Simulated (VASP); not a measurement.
# Sc7As in VASP: further runs, part 2 of 2

VASP 6.6.1.

## 3. Single point, PBE

This run uses another cell than the first one, of 22.54 Å³/atom.

Contents of INCAR:

```
PREC = Accurate
ENCUT = 520
EDIFF = 1E-6
ISMEAR = 0
SIGMA = 0.2
LREAL = F
LASPH = T
NELM = 60
ALGO = Normal
ISIF = 2
LWAVE = F
LCHARG = F
GGA = PE
NBANDS = 51
```

Contents of KPOINTS:

```
Automatic mesh
0
Gamma
  3 3 3
```

Contents of POSCAR:

```
Sc7As
1.0
    6.3889457244      0.0000000000      0.0000000000
    0.0000000000      6.3889457244      0.0000000000
    0.0000000000      0.0000000000      4.4182819418
Sc As
7 1
Direct
    0.7530973435      0.7530973435      0.6234393281
    0.2469026565      0.2469026565      0.6234393281
    0.2469026565      0.7530973435      0.6234393281
    0.7530973435      0.2469026565      0.6234393281
    0.5000000000      0.0000000000      1.1255133071
    0.0000000000      0.5000000000      1.1255133071
    0.5000000000      0.5000000000      0.1228538917
    0.0000000000      0.0000000000      0.1288335718
```

Potentials or basis: VASP PAW PBE potentials, release 64 (Sc_sv, As).

Launch:

```sh
cat potpaw_PBE.64/Sc_sv/POTCAR potpaw_PBE.64/As/POTCAR > POTCAR
mpirun -np 1 vasp_std > vasp.out
```

OUTCAR:

```text
PREC = Accurate
   ENCUT = 520
   EDIFF = 1E-6
   ISMEAR = 0
   LREAL = F
   LASPH = T
   NELM = 60
   ISIF = 2
   GGA = PE

 ion  position               nearest neighbor table
   1  0.753  0.753  0.623-   8 3.12   6 3.15   5 3.15   4 3.15   3 3.15   8 3.16   5 3.17   6 3.17
                             7 3.18   7 3.18   4 3.23   3 3.23
   2  0.247  0.247  0.623-   8 3.12   6 3.15   5 3.15   4 3.15   3 3.15   8 3.16   5 3.17   6 3.17
                             7 3.18   7 3.18   4 3.23   3 3.23
   3  0.247  0.753  0.623-   8 3.12   6 3.15   5 3.15   2 3.15   1 3.15   8 3.16   5 3.17   6 3.17
                             7 3.18   7 3.18   1 3.23   2 3.23
   4  0.753  0.247  0.623-   8 3.12   6 3.15   5 3.15   2 3.15   1 3.15   8 3.16   5 3.17   6 3.17
                             7 3.18   7 3.18   1 3.23   2 3.23
   5  0.500  0.000  0.126-   1 3.15   2 3.15   3 3.15   4 3.15   1 3.17   2 3.17   3 3.17   4 3.17
                             7 3.19   7 3.19
   6  0.000  0.500  0.126-   1 3.15   2 3.15   3 3.15   4 3.15   1 3.17   2 3.17   3 3.17   4 3.17
                             7 3.19   7 3.19
   7  0.500  0.500  0.123-   1 3.18   2 3.18   3 3.18   4 3.18   1 3.18   2 3.18   3 3.18   4 3.18
                             5 3.19   6 3.19   5 3.19   6 3.19
   8  0.000  0.000  0.129-   1 3.12   2 3.12   3 3.12   4 3.12   1 3.16   2 3.16   3 3.16   4 3.16

  LATTYP: Found a simple tetragonal cell.
 ALAT       =     6.3889457244
 C/A-ratio  =     0.6915510215

  Lattice vectors:

 A1 = (   6.3889457244,   0.0000000000,   0.0000000000)
 A2 = (   0.0000000000,   6.3889457244,   0.0000000000)
 A3 = (   0.0000000000,   0.0000000000,   4.4182819418)

Analysis of symmetry for initial positions (statically):
=====================================================================
 Subroutine PRICEL returns:
 Original cell was already a primitive cell.

 Routine SETGRP: Setting up the symmetry group for a
 simple tetragonal supercell.

 Subroutine GETGRP returns: Found  8 space group operations
 (whereof  8 operations were pure point group operations)
 out of a pool of 16 trial point group operations.

The static configuration has the point symmetry C_4v.

Analysis of symmetry for dynamics (positions and initial velocities):
=====================================================================
 Subroutine PRICEL returns:
 Original cell was already a primitive cell.

 Routine SETGRP: Setting up the symmetry group for a
 simple tetragonal supercell.

 Subroutine GETGRP returns: Found  8 space group operations
 (whereof  8 operations were pure point group operations)
 out of a pool of 16 trial point group operations.

The dynamic configuration has the point symmetry C_4v.

 Subroutine INISYM returns: Found  8 space group operations
 (whereof  8 operations are pure point group operations),
 and found     1 'primitive' translations

----------------------------------------------------------------------------------------

                                     Primitive cell

  volume of cell :     180.3482

  direct lattice vectors                    reciprocal lattice vectors
     6.388945724  0.000000000  0.000000000     0.156520347  0.000000000  0.000000000
     0.000000000  6.388945724  0.000000000     0.000000000  0.156520347  0.000000000
     0.000000000  0.000000000  4.418281942     0.000000000  0.000000000  0.226332319

  length of vectors
     6.388945724  6.388945724  4.418281942     0.156520347  0.156520347  0.226332319

  position of ions in fractional coordinates (direct lattice)
     0.753097344  0.753097344  0.623439328
[... 55 lines left out ...]
   total plane-waves  NPLWV =  82944
   dimension x,y,z NGX =    48 NGY =   48 NGZ =   36
   dimension x,y,z NGXF=    96 NGYF=   96 NGZF=   72
   ions per type =               7   1
   NGX,Y,Z   is equivalent  to a cutoff of  12.49, 12.49, 13.55 a.u.
   NGXF,Y,Z  is equivalent  to a cutoff of  24.98, 24.98, 27.09 a.u.
 SYSTEM =  unknown system
   PREC   = accura    normal or accurate (medium, high low for compatibility)
   ISTART =      0    job   : 0-new  1-cont  2-samecut
   ICHARG =      2    charge: 1-file 2-atom 10-const
   ISPIN  =      1    spin polarized calculation?
   LNONCOLLINEAR =      F non collinear calculations
   LSORBIT =      F    spin-orbit coupling
   LASPH  =      T    aspherical Exc in radial PAW
   ENCUT  =  520.0 eV  38.22 Ry    6.18 a.u.  11.88 11.88  8.22*2*pi/ulx,y,z
   NELM   =     60;   NELMIN=  2; NELMDL= -5     # of ELM steps
   EDIFF  = 0.1E-05   stopping-criterion for ELM
   LREAL  =      F    real-space projection
   EDIFFG = 0.1E-04   stopping-criterion for IOM
   NSW    =      0    number of steps for IOM
   IBRION =     -1    ionic relax: 0-MD 1-quasi-New 2-CG
   NFREE  =      0    steps in history (QN), initial steepest desc. (CG)
   ISIF   =      2    stress and relaxation
   ISYM   =      2    0-nonsym 1-usesym 2-fastsym
   POTIM  = 0.5000    time-step for ionic-motion
   TEBEG  =    0.0;   TEEND  =   0.0 temperature during run
   PSTRESS=    0.0 pullay stress
   NELECT =      82.0000    total number of electrons
   NUPDOWN=      -1.0000    fix difference up-down
   EMIN   =  10.00;   EMAX   =-10.00  energy-range for DOS
   EFERMI =   0.00;   METHOD = LEGACY
   ISMEAR =     0;   SIGMA  =   0.20  broadening in eV -4-tet -1-fermi 0-gaus
   EFERMI_NEDOS =   21; number of points for ismear=-14 and -15
   IALGO  =     38    algorithm
   IMIX   =      4    mixing-type and parameters
     AMIX     =   0.40;   BMIX     =  1.00
     AMIX_MAG =   1.60;   BMIX_MAG =  1.00
  volume/ion in A,a.u.               =      22.54       152.13
  Fermi-wavevector in a.u.,A,eV,Ry     =   1.258854  2.378890 21.561349  1.584714
  Thomas-Fermi vector in A             =   2.392443
   LORBIT       =      0    0 simple, 1 ext, 2 COOP (PROOUT), +10 PAW based schemes
   GGA     = PE    functional components
   LHFCALC =     F    Hartree Fock is set to
   AEXX    =    0.0000 exact exchange contribution
   IVDW    =     0    specifies the selected vdW correction
   LEPSILON=     F    determine dielectric tensor
   LRPA    =     F    only Hartree local field effects (RPA)
 non-spin polarized calculation
 Gauss-broadening in eV      SIGMA  =   0.20
  energy-cutoff  :      520.00
  volume of cell :      180.35
 maximum number of plane-waves:      4869
 NGX is ok and might be reduce to    48

 number of electron      82.0000005 magnetization

 Free energy of the ion-electron system (eV)
  ---------------------------------------------------
  ext. energy  EPLUGINS =         0.00000000
  ---------------------------------------------------
  free energy    TOTEN  =       -49.87591151 eV

  energy without entropy =      -49.61941244  energy(sigma->0) =      -49.74766198

 E-fermi :   4.4859     XC(G=0): -10.1940

 val. band max:        4.3986001363   @ k =   0.3333   0.3333   0.0000
 cond. band min:       4.5198382749   @ k =   0.3333   0.3333   0.3333
 fundamental gap:      0.1212381386
 Fermi energy:         4.4858826254

 k-point     1 :       0.0000    0.0000    0.0000
  band No.  band energies     occupation
      1     -44.9285      2.00000
      2     -44.8760      2.00000
      3     -44.8760      2.00000
      4     -44.8498      2.00000
      5     -44.8471      2.00000
      6     -44.8247      2.00000
[... 313 lines left out ...]
     50       6.0021      0.00000
     51       6.2651      0.00000

------------------------ aborting loop because EDIFF is reached ----------------------------------------

  FORCE on cell =-STRESS in cart. coord.  units (eV):
  Direction    XX          YY          ZZ          XY          YZ          ZX
  --------------------------------------------------------------------------------------
  -------------------------------------------------------------------------------------
  Total        0.6897230      0.6897230     -0.3537021      0.0000000      0.0000000      0.0000000
  in kB        6.1273611      6.1273611     -3.1422189      0.0000000      0.0000000      0.0000000
  external PRESSURE =       3.0375011 kB  Pullay stress =       0.0000000 kB

 VOLUME and BASIS-vectors are now :
 -----------------------------------------------------------------------------
  energy-cutoff  :      520.00
  volume of cell :      180.35
      direct lattice vectors                 reciprocal lattice vectors
     6.388945724  0.000000000  0.000000000     0.156520347  0.000000000  0.000000000
     0.000000000  6.388945724  0.000000000     0.000000000  0.156520347  0.000000000
     0.000000000  0.000000000  4.418281942     0.000000000  0.000000000  0.226332319

 POSITION                                       TOTAL-FORCE (eV/Angst)
 -----------------------------------------------------------------------------------
      4.81150      4.81150      2.75453         0.004824      0.004824      0.023122
      1.57745      1.57745      2.75453        -0.004824     -0.004824      0.023122
      1.57745      4.81150      2.75453        -0.004824      0.004824      0.023122
      4.81150      1.57745      2.75453         0.004824     -0.004824      0.023122
      3.19447      0.00000      0.55455         0.000000      0.000000     -0.038519
      0.00000      3.19447      0.55455         0.000000     -0.000000     -0.038519
      3.19447      3.19447      0.54280         0.000000      0.000000      0.034495
      0.00000      0.00000      0.56922         0.000000      0.000000     -0.049943
 -----------------------------------------------------------------------------------
    total drift:                                0.000000     -0.000000     -0.000272

  FREE ENERGIE OF THE ION-ELECTRON SYSTEM (eV)
  ---------------------------------------------------
  free  energy   TOTEN  =       -49.8759115147 eV

  energy  without entropy=      -49.6194124383  energy(sigma->0) =      -49.74766198
```

Run time: 36 s. Hardware: 1 thread of Intel Xeon 6975P-C (Granite Rapids), shared host; peak memory 0.28 GiB.

What came out:

```yaml
Free_energy: -49.8759 eV
Pressure: 0.3 GPa
Largest_force: 0.050 eV/Å
Band_gap_on_the_k_mesh: zero (bands 41 and 42 overlap by 0.26 eV)
```

Forces in eV/Å, atoms in the order of the input:
```
Sc   0.005  0.005  0.023
Sc  -0.005 -0.005  0.023
Sc  -0.005  0.005  0.023
Sc   0.005 -0.005  0.023
Sc   0.000  0.000 -0.039
Sc   0.000  0.000 -0.039
Sc   0.000  0.000  0.034
As   0.000  0.000 -0.050
```

Stress tensor (GPa, compression positive):
```
 0.61  0.00  0.00
 0.00  0.61  0.00
 0.00  0.00 -0.31
```

Caveat: the k points lie up to 0.47 Å⁻¹ apart.

## 4. Single point, PBE

Contents of INCAR:

```
SYSTEM = Sc7As
ALGO = Fast ; EDIFF = 1E-6
ENCUT = 520 ; GGA = PE
ISIF = 2 ; ISMEAR = 0
LASPH = .TRUE. ; LCHARG = .TRUE.
LELF = .TRUE. ; LREAL = .FALSE.
LVHAR = .TRUE. ; LWAVE = .FALSE.
NBANDS = 51 ; NELM = 100
PREC = Accurate ; SIGMA = 0.2
```

Contents of KPOINTS:

```
k-points
0
G
  4 4 2
  0 0 0
```

Contents of POSCAR:

```
Sc7As
1.0
    4.4384267347      0.0000000000      0.0000000000
    0.0000000000      4.4384267347      0.0000000000
    0.0000000000      0.0000000000      9.1748867576
Sc As
7 1
Direct
    0.0000000000      0.5000000000      0.7624717298
    0.0000000000      0.0000000000      0.5000000000
    0.5000000000      0.5000000000      0.0000000000
    0.5000000000      0.5000000000      0.5000000000
    0.5000000000      0.0000000000      0.7624717298
    0.0000000000      0.5000000000      0.2375282702
    0.5000000000      0.0000000000      0.2375282702
    0.0000000000      0.0000000000      0.0000000000
```

Launch:

```sh
cat potpaw_PBE.64/Sc_sv/POTCAR potpaw_PBE.64/As/POTCAR > POTCAR
mpirun -np 1 vasp_std > vasp.out
```

Run time: 1.8 min. Hardware: 1 thread of Intel Xeon 6975P-C (Granite Rapids), shared host; peak memory 0.33 GiB.

It converged, with:

```yaml
Free_energy: -50.1553 eV
Pressure: -0.1 GPa
Largest_force: 0.029 eV/Å
Band_gap_on_the_k_mesh: zero (bands 41 and 42 overlap by 0.70 eV)
```

Forces on the atoms (eV/Å):
```
Sc   0.000  0.000 -0.029
Sc   0.000  0.000  0.000
Sc   0.000  0.000  0.000
Sc   0.000  0.000  0.000
Sc   0.000  0.000 -0.029
Sc   0.000  0.000  0.029
Sc   0.000  0.000  0.029
As   0.000  0.000  0.000
```

Stress tensor (GPa, compression positive):
```
-0.22  0.00  0.00
 0.00 -0.22  0.00
 0.00  0.00  0.19
```

Levels at points of the mesh, in eV from the Fermi level:
```csv
k point,band 36,band 37,band 38,band 39,band 40,band 41,band 42,band 43,band 44,band 45
"(0.00, 0.00, 0.00)",-1.50,-1.49,-0.67,-0.67,-0.61,-0.50,0.07,0.25,0.45,0.45
"(0.50, 0.00, 0.00)",-1.12,-0.74,-0.48,-0.04,0.21,0.38,0.39,0.39,0.41,0.42
"(0.50, 0.50, 0.00)",-1.75,-1.64,-0.68,-0.68,0.06,0.07,0.34,0.38,0.38,0.51
"(0.00, 0.00, 0.50)",-1.39,-1.23,-0.93,-0.43,-0.33,-0.33,-0.32,-0.19,-0.19,0.04
"(0.50, 0.00, 0.50)",-1.30,-0.71,-0.33,-0.17,-0.04,0.26,0.38,0.38,0.40,0.42
"(0.50, 0.50, 0.50)",-1.64,-1.64,-0.92,-0.92,0.00,0.03,0.17,0.24,0.24,0.85
```

## 5. Overview

| spin | cell | k mesh | smearing | gap on the mesh (eV) | pressure (GPa) | largest force (eV/Å) |
| --- | --- | --- | --- | --- | --- | --- |
| collinear | a = 4.438, b = 4.438, c = 9.175 Å, 8 atoms, atomic positions A | 4 × 4 × 2 | gaussian 0.1 eV | none | 0.0 | 0.07 |
| off | a = 6.389, b = 6.389, c = 4.418 Å, 8 atoms, atomic positions B | 3 × 3 × 3 | gaussian 0.2 eV | none | 0.3 | 0.05 |
| off | a = 4.438, b = 4.438, c = 9.175 Å, 8 atoms, atomic positions A | 4 × 4 × 2 | gaussian 0.2 eV | none | -0.1 | 0.03 |

Alike in all rows: task single point; level PBE; potentials or basis VASP PAW PBE potentials, release 64 (Sc_sv, As); cutoff (eV) 520.

Caveats: some runs use coarse meshes; a moment this small can come from the mesh or the smearing (at least some runs).

Absolute energies hang on the potentials; compare differences alone.

The gap in the log of VASP goes by the Fermi energy; the results here count the filled bands.